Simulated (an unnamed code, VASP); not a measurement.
**Two plane-wave programs on Te**

```
CELL_PARAMETERS angstrom
3.86125 -2.22705 0.02907
3.86125 2.22705 0.02907
-0.04529 0.00000 5.46304
ATOMIC_POSITIONS crystal
Te 0.66665 0.66665 0.66665
Te 0.33335 0.33335 0.33335
Te 0.00000 0.00000 0.00000
```

Alike in both runs: functional PBEsol; k mesh 12 × 12 × 8; occupations fermi-dirac, width 0.15 eV; no spin polarisation.

The unnamed code relaxed the structure, and its values are those at the end. VASP's run is a single point on that final structure, the one shown.

```csv
,VASP,unnamed code
version,VASP 6.6.1,unnamed code
potentials or method,"VASP PAW PBE potentials, release 64 (Te)","scalar-relativistic, plane waves, PAW"
plane-wave cutoff (eV),520,420
valence electrons in the cell,18,48
```

```tsv
	VASP	unnamed code	unnamed code less VASP
gap on the k mesh at the Fermi level (eV)	none	none	-
pressure (GPa)	0.0	0.0	-0.03
```

VASP's potentials were made for PBE, not for PBEsol, and the unnamed code warns of the same on its side. A gap of «none» marks a metal or a gap that the smearing closes. VASP's potentials hold 18 valence electrons a cell and the unnamed code's 48, so a difference there can come from the potentials and not from the codes.

Spin-orbit coupling is off throughout.

Cost of the runs:

|  | unnamed code | VASP |
| --- | --- | --- |
| wall time | 126 s | not given |
| run on | 4 threads | 1 core |
| processor | Arm Neoverse V2 | AMD EPYC 9R45 (Zen 5) |
| launch command | `dft run input.yaml --threads 4 --pin off --max-ram 10240MiB --backend cpu --events-out ev --progress --plain --runs-dir out` | `mpirun -np 1 vasp_std > vasp.out` |

Each run was timed once on a shared host, so it is rough. The unnamed code's time covers its whole relaxation, of 12 steps. The unnamed code was a development build. These times show the scale of the cost.
